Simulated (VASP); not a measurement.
Write the native input for VASP 6.6.1 that does the following.

| Quantity | Value |
| --- | --- |
| Task | single point |
| Functional | r2SCAN |
| Potentials or basis | VASP PAW PBE potentials, release 64 (Tl_d) |
| Cutoff | 520 eV |
| k mesh | 12 × 12 × 12 |
| Occupations | fermi-dirac, width 0.1 eV |
| Spin | no spin polarisation |
| Dipole correction | no |
| Further INCAR settings | ALGO = Normal; EDIFF = 1e-06; NBANDS = 12 |

Tl:

```
CELL_PARAMETERS angstrom
0.00000 2.53149 2.53149
2.53149 0.00000 2.53149
2.53149 2.53149 0.00000
ATOMIC_POSITIONS crystal
Tl 0.00000 0.00000 0.00000
```

This isn't the form of Tl at room conditions, which is hcp.

One way to write it, as run:

POSCAR

```
Tl
1.0
    0.0000000000      2.5314858093      2.5314858093
    2.5314858093      0.0000000000      2.5314858093
    2.5314858093      2.5314858093      0.0000000000
Tl
1
Direct
    0.0000000000      0.0000000000      0.0000000000
```

INCAR.step1

```
PREC = Accurate ; ENCUT = 520
ISMEAR = -1 ; SIGMA = 0.1
LREAL = False ; LASPH = True
NELM = 100 ; NBANDS = 12
GGA = PE ; ALGO = Normal
EDIFF = 1E-4 ; LWAVE = True
LCHARG = False
```

INCAR.step2

```
PREC = Accurate ; ENCUT = 520
EDIFF = 1E-6 ; ISMEAR = -1
SIGMA = 0.1 ; LREAL = False
LASPH = True ; NELM = 100
ALGO = Normal ; ISIF = 2
LWAVE = False ; LCHARG = False
METAGGA = R2SCAN ; LMIXTAU = True
NBANDS = 12 ; ISTART = 1
```

KPOINTS

```
Automatic mesh
0
Gamma
  12 12 12
```

Potentials or basis: VASP PAW PBE potentials, release 64 (Tl_d).

Launch:

```console
$ cat potpaw_PBE.64/Tl_d/POTCAR > POTCAR
$ cp INCAR.step1 INCAR
$ mpirun -np 1 vasp_std > vasp.out
$ cp INCAR.step2 INCAR
$ mpirun -np 1 vasp_std > vasp.out
```

It gave:

| Quantity | Value |
| --- | --- |
| Pressure | -2.1 GPa |
| Band gap on the k mesh | zero (an odd number of electrons rules out a gap without spin polarisation) |

Caveat: the PAW data sets were made with another functional, which shifts forces and pressure a little; spin-orbit coupling is left out, which moves the levels of the heavy elements.

Run time: 2.1 min on 1 thread of AMD EPYC 9755 128-Core Processor, with other jobs on the host, peak memory 0.14 GiB.
